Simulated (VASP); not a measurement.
Set up this calculation in VASP 6.6.1, as the native input.

* Task: single point
* Functional: PBEsol
* Potentials or basis: VASP PAW PBE potentials, release 64 (Na_pv, H)
* Cutoff: 500 eV
* k mesh: 6 × 6 × 6
* Occupations: gaussian, width 0.01 eV
* Spin: no spin polarisation
* Dipole correction: no
* Further INCAR settings: ALGO = Normal; EDIFF = 1e-06; NBANDS = 11

The structure of NaH lies in POSCAR:

```
NaH
1.0
    0.0000000000      2.3975122917      2.3975122917
    2.3975122917      0.0000000000      2.3975122917
    2.3975122917      2.3975122917      0.0000000000
Na H
1 1
Direct
    0.0000000000      0.0000000000      0.0000000000
    0.5000000000      0.5000000000      0.5000000000
```

One way to write it, as run:

INCAR

```
ALGO = Normal ; EDIFF = 1E-6
ENCUT = 500 ; GGA = PS
GGA_COMPAT = F ; ISIF = 2
ISMEAR = 0 ; LASPH = T
LCHARG = F ; LREAL = F
LWAVE = F ; NBANDS = 11
NELM = 120 ; PREC = Accurate
SIGMA = 0.01
```

KPOINTS

```
k-points
0
Gamma
  6 6 6
```

Potentials or basis: VASP PAW PBE potentials, release 64 (Na_pv, H).

The run is started by

```bash
$ cat potpaw_PBE.64/Na_pv/POTCAR potpaw_PBE.64/H/POTCAR > POTCAR
$ mpirun -np 1 vasp_std > vasp.out
```

Results of the run:

```yaml
Pressure: -0.1 GPa
Band_gap_on_the_k_mesh: 3.65 eV (least direct gap 4.51 eV)
```

Caveat: the structure was generated, so it needn't be the stable form of NaH; the PAW data sets were made with another functional, which shifts forces and pressure a little.

Wall time 11 s on 1 thread of Intel Xeon 8259CL (shared host), peak memory 0.14 GiB.
